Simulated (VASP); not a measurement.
# TbGaNi3 (P1) in VASP: density of states with PBE

Aim: the density of states of TbGaNi3 with PBE.

Everything below comes from runs of VASP 6.6.1. Logs are shortened: lines on timing, memory, paths and dates and some standing lists are left out, and cuts for length are marked.

### 1 The cell of the first run

The typed cell holds 5 atoms: a = 4.151 Å, b = 3.868 Å, c = 4.094 Å, α = 88.56°, β = 90.82°, γ = 89.04°.

### 2 Density of states, PBE, collinear spin, ferromagnetic start

The input, POSCAR:

```
TbGaNi3
1.0
    4.1504270000      0.0336870000     -0.0295620000
    0.0336870000      3.8677420000      0.0501910000
   -0.0295620000      0.0501910000      4.0940650000
Tb Ga Ni
1 1 3
Direct
    0.9915140000      0.9990600000      0.9918130000
    0.5066770000      0.5099890000      0.5047500000
    0.0049680000      0.5024430000      0.4991550000
    0.5108680000      0.9872820000      0.5095700000
    0.4834520000      0.5133210000      0.0033870000
```

The input, INCAR.step1:

```
ALGO = Normal ; EDIFF = 1E-6
ENCUT = 520 ; GGA = PE
ISIF = 2 ; ISMEAR = -1
ISPIN = 2 ; LASPH = True
LCHARG = True ; LMAXMIX = 6
LREAL = False ; LWAVE = False
MAGMOM = 6.49 0 0.04 0.04 0.04 ; NBANDS = 43
NELM = 150 ; PREC = Accurate
SIGMA = 0.1
```

The input, KPOINTS.step1:

```
Automatic mesh
0
Gamma
  4 5 5
  0.5 0 0
```

The input, INCAR.step2:

```
ALGO = Normal ; EDIFF = 1E-6
ENCUT = 520 ; GGA = PE
ICHARG = 11 ; ISIF = 2
ISMEAR = -5 ; ISPIN = 2
LASPH = True ; LCHARG = False
LMAXMIX = 6 ; LORBIT = 11
LREAL = False ; LWAVE = False
MAGMOM = 6.49 0 0.04 0.04 0.04 ; NBANDS = 43
NEDOS = 2001 ; NELM = 150
PREC = Accurate ; SIGMA = 0.1
```

The input, KPOINTS.step2:

```
k-points
0
Gamma
  6 8 8
```

Potentials or basis: VASP PAW PBE potentials, release 64 (Tb, Ga_d, Ni).

Command:

```bash
> cat potpaw_PBE.64/Tb/POTCAR potpaw_PBE.64/Ga_d/POTCAR potpaw_PBE.64/Ni/POTCAR > POTCAR
> cp INCAR.step1 INCAR
> cp KPOINTS.step1 KPOINTS
> mpirun -np 1 vasp_std > vasp.out
> cp INCAR.step2 INCAR
> cp KPOINTS.step2 KPOINTS
> mpirun -np 1 vasp_std > vasp.out
```

OUTCAR:

```text
EDIFF = 1E-6
   ENCUT = 520
   GGA = PE
   ICHARG = 11
   ISIF = 2
   ISMEAR = -5
   ISPIN = 2
   LASPH = True
   LORBIT = 11
   LREAL = False
   NELM = 150
   PREC = Accurate

 ion  position               nearest neighbor table
   1  0.992  0.999  0.992-   5 2.75   3 2.77   4 2.79   3 2.79   3 2.82   5 2.85   5 2.88   5 2.88
                             3 2.88   4 2.93   4 2.94   4 3.00
   2  0.507  0.510  0.505-   4 1.85   4 2.02   5 2.05   5 2.05   3 2.07   3 2.08
   3  0.005  0.502  0.499-   2 2.07   2 2.08   4 2.76   1 2.77   1 2.79   1 2.82   4 2.84   5 2.85
                             5 2.86   4 2.87   1 2.88   4 2.88   5 2.95   5 3.01
   4  0.511  0.987  0.510-   2 1.85   2 2.02   5 2.70   3 2.76   1 2.79   5 2.80   3 2.84   5 2.87
                             3 2.87   3 2.88   5 2.91   1 2.93   1 2.94   1 3.00
   5  0.483  0.513  0.003-   2 2.05   2 2.05   4 2.70   1 2.75   4 2.80   3 2.85   1 2.85   3 2.86
                             4 2.87   1 2.88   1 2.88   4 2.91   3 2.95   3 3.01

  LATTYP: Found a triclinic cell.
 ALAT       =     3.8682143334
 B/A-ratio  =     1.4743432829
 C/A-ratio  =     1.0730193897
 COS(alpha) =     0.0011233481
 COS(beta)  =     0.0167307992
 COS(gamma) =     0.6963370909

  Lattice vectors:

 A1 = (   0.0336870000,   3.8677420000,   0.0501910000)
 A2 = (   0.0041250000,   3.9179330000,   4.1442560000)
 A3 = (   4.1504270000,   0.0336870000,  -0.0295620000)

Analysis of symmetry for initial positions (statically):
=====================================================================
 Subroutine PRICEL returns:
 Original cell was already a primitive cell.

 Routine SETGRP: Setting up the symmetry group for a
 triclinic supercell.

 Subroutine GETGRP returns: Found  1 space group operations
 (whereof  1 operations were pure point group operations)
 out of a pool of  2 trial point group operations.

The static configuration has the point symmetry C_1 .

Analysis of symmetry for dynamics (positions and initial velocities):
=====================================================================
 Subroutine PRICEL returns:
 Original cell was already a primitive cell.

 Routine SETGRP: Setting up the symmetry group for a
 triclinic supercell.

 Subroutine GETGRP returns: Found  1 space group operations
 (whereof  1 operations were pure point group operations)
 out of a pool of  2 trial point group operations.

The dynamic configuration has the point symmetry C_1 .

Analysis of structural, dynamic, and magnetic symmetry:
[... 144 lines left out ...]
   GGA     = PE    functional components
   LHFCALC =     F    Hartree Fock is set to
   AEXX    =    0.0000 exact exchange contribution
   IVDW    =     0    specifies the selected vdW correction
   LEPSILON=     F    determine dielectric tensor
   LRPA    =     F    only Hartree local field effects (RPA)
 spin polarized calculation
 Fermi weights with tetrahedron method with Bloechl corrections
  energy-cutoff  :      520.00
  volume of cell :       65.70
 maximum number of plane-waves:      1784

 number of electron      62.0000008 magnetization       6.1116945

 Free energy of the ion-electron system (eV)
  ---------------------------------------------------
  ext. energy  EPLUGINS =         0.00000000
  ---------------------------------------------------
  free energy    TOTEN  =       -25.70256004 eV

  energy without entropy =      -25.70256004  energy(sigma->0) =      -25.70256004

 E-fermi :   8.2020     XC(G=0): -12.8214

 val. band max:        8.2938398661   @ k =   0.5000  -0.1250   0.1250
 cond. band min:       8.0445780634   @ k =  -0.0000   0.5000   0.5000
 fundamental gap:     -0.2492618028
 Fermi energy:         8.2019943577

 spin component 1

 k-point     1 :       0.0000    0.0000    0.0000
  band No.  band energies     occupation
      1     -37.7478      1.00000
      2     -14.3154      1.00000
      3     -14.2964      1.00000
      4     -14.2705      1.00000
      5      -7.3460      1.00000
      6      -7.0670      1.00000
[... 1093 lines left out ...]
     42      13.6228      0.00000
     43      15.4697      0.00000

 [... further k-points ...]

 spin component 2

 k-point     1 :       0.0000    0.0000    0.0000
  band No.  band energies     occupation
      1     -35.1437      1.00000
      2     -12.4880      1.00000
      3     -12.4659      1.00000
      4     -12.4323      1.00000
      5      -7.3460      1.00000
      6      -7.0670      1.00000
[... 1093 lines left out ...]
     42      13.9659      0.00000
     43      15.7444      0.00000

 [... further k-points ...]
[... 5 lines left out ...]
  --------------------------------------------------------------------------------------
  -------------------------------------------------------------------------------------
  Total       13.8097713     28.7305673     16.0387078      0.3977866      0.8993175     -0.0142583
  in kB      336.7556310    700.6039493    391.1089493      9.7001515     21.9301402     -0.3476927
  external PRESSURE =     476.1561765 kB  Pullay stress =       0.0000000 kB

 VOLUME and BASIS-vectors are now :
 -----------------------------------------------------------------------------
  energy-cutoff  :      520.00
  volume of cell :       65.70
      direct lattice vectors                 reciprocal lattice vectors
     4.150427000  0.033687000 -0.029562000     0.240968864 -0.002121691  0.001765974
     0.033687000  3.867742000  0.050191000    -0.002121691  0.258608606 -0.003185720
    -0.029562000  0.050191000  4.094065000     0.001765974 -0.003185720  0.244307821

 POSITION                                       TOTAL-FORCE (eV/Angst)
 -----------------------------------------------------------------------------------
      4.11954      3.94729      4.08138         0.102701      0.279230      0.324306
      2.10518      2.01491      2.07710        -0.048163     -5.581826     -0.327496
      0.02279      1.96854      2.06864         0.324572     -0.160762     -0.186931
      2.13852      3.86134      2.12066        -0.118029      5.693882     -0.029545
      2.02372      2.00185      0.02534        -0.261081     -0.230524      0.219666
 -----------------------------------------------------------------------------------
    total drift:                                0.002837      0.006751      0.009270

  FREE ENERGIE OF THE ION-ELECTRON SYSTEM (eV)
  ---------------------------------------------------
  free  energy   TOTEN  =       -25.7025600353 eV

  energy  without entropy=      -25.7025600353  energy(sigma->0) =      -25.70256004

 total charge

# of ion       s       p       d       f       tot
--------------------------------------------------
    1        2.067   5.661   0.561   8.137  16.426
    2        1.089   1.429  10.246   0.000  12.764
    3        0.560   0.488   8.523   0.000   9.570
    4        0.588   0.574   8.617   0.000   9.779
    5        0.563   0.503   8.529   0.000   9.595
--------------------------------------------------
tot          4.867   8.654  36.476   8.137  58.135

 magnetization (x)

# of ion       s       p       d       f       tot
--------------------------------------------------
    1       -0.000  -0.049   0.053   5.699   5.703
    2        0.000   0.001  -0.001   0.000   0.000
    3       -0.002   0.007   0.041   0.000   0.046
    4       -0.003   0.006   0.045   0.000   0.048
    5       -0.001   0.007   0.043   0.000   0.049
--------------------------------------------------
tot         -0.006  -0.029   0.182   5.699   5.846
```

OUTCAR.step1:

```text
EDIFF = 1E-6
   ENCUT = 520
   GGA = PE
   ISIF = 2
[... 2470 lines left out ...]
      2.10518      2.01491      2.07710        -0.052978     -5.599352     -0.330958
      0.02279      1.96854      2.06864         0.309052     -0.154575     -0.190970
      2.13852      3.86134      2.12066        -0.119733      5.709273     -0.033797
      2.02372      2.00185      0.02534        -0.265498     -0.225127      0.207666
 -----------------------------------------------------------------------------------
    total drift:                                0.012573      0.013761      0.029261

  FREE ENERGIE OF THE ION-ELECTRON SYSTEM (eV)
  ---------------------------------------------------
  free  energy   TOTEN  =       -25.8728946440 eV

  energy  without entropy=      -25.5674021215  energy(sigma->0) =      -25.72014838
```

Wall time 34 min (1 thread of Intel Xeon Platinum 8259CL at 2.50GHz (Skylake/Cascade Lake), shared host); peak memory 0.87 GiB.

What came out:

- Net moment: 6.11 μB per cell
- Site moments: Tb +5.70; Ga +0.00; Ni +0.05 μB
- Valence electrons inside the program's atomic spheres: Tb 16.43; Ga 12.76; Ni 9.57, 9.78, 9.60

Levels at points of the mesh, in eV from the Fermi level:
Spin up:
| k point | band 31 | band 32 | band 33 | band 34 | band 35 | band 36 | band 37 | band 38 |
| --- | --- | --- | --- | --- | --- | --- | --- | --- |
| (0.00, 0.00, 0.00) | -1.18 | -1.09 | -0.93 | -0.89 | -0.23 | 1.35 | 1.73 | 4.48 |
| (0.50, 0.00, 0.00) | -1.48 | -1.33 | -1.17 | 0.14 | 0.54 | 1.45 | 3.70 | 4.71 |
| (0.00, 0.50, 0.00) | -1.56 | -1.36 | -1.21 | 0.08 | 0.15 | 1.31 | 4.29 | 4.39 |
| (0.50, 0.50, 0.00) | -1.63 | -1.60 | -1.34 | -0.41 | -0.24 | 1.53 | 1.92 | 3.27 |
| (0.00, 0.00, 0.50) | -1.48 | -1.34 | -1.18 | 0.05 | 0.53 | 1.39 | 3.90 | 4.56 |
| (0.50, 0.00, 0.50) | -1.61 | -1.56 | -1.39 | -0.59 | -0.46 | 1.94 | 2.04 | 3.75 |
| (0.00, 0.50, 0.50) | -1.67 | -1.65 | -1.29 | -0.40 | -0.16 | 1.53 | 1.87 | 3.01 |
| (0.50, 0.50, 0.50) | -1.16 | -1.02 | -0.14 | -0.09 | 0.21 | 0.47 | 0.51 | 0.89 |
Spin down:
```
           k point  band 25  band 26  band 27  band 28  band 29  band 30  band 31  band 32
(0.00, 0.00, 0.00)    -1.10    -1.01    -0.86    -0.56    -0.09    -0.06    -0.04     0.49
(0.50, 0.00, 0.00)    -1.29    -1.13     0.03     0.04     0.06     0.28     0.37     0.40
(0.00, 0.50, 0.00)    -1.31    -1.16    -0.06     0.08     0.10     0.26     0.32     0.38
(0.50, 0.50, 0.00)    -1.53    -1.42    -0.46    -0.31     0.14     0.18     0.21     0.32
(0.00, 0.00, 0.50)    -1.30    -1.14     0.01     0.04     0.07     0.20     0.37     0.42
(0.50, 0.00, 0.50)    -1.56    -1.38    -0.62    -0.50     0.15     0.18     0.21     0.38
(0.00, 0.50, 0.50)    -1.57    -1.38    -0.45    -0.25     0.14     0.19     0.23     0.31
(0.50, 0.50, 0.50)    -0.97    -0.06    -0.01     0.00     0.03     0.07     0.17     0.18
```

Caveat: the k points lie up to 0.38 Å⁻¹ apart; the magnetic or orbital state may not be the lowest; spin-orbit coupling is left out, which moves the levels of the heavy elements; without U or exact exchange the f levels are misplaced, which can close gaps and shift moments and volumes; tetrahedron occupations give inexact forces and stress in metals. The state reached can hang on the start; a lower one may exist.
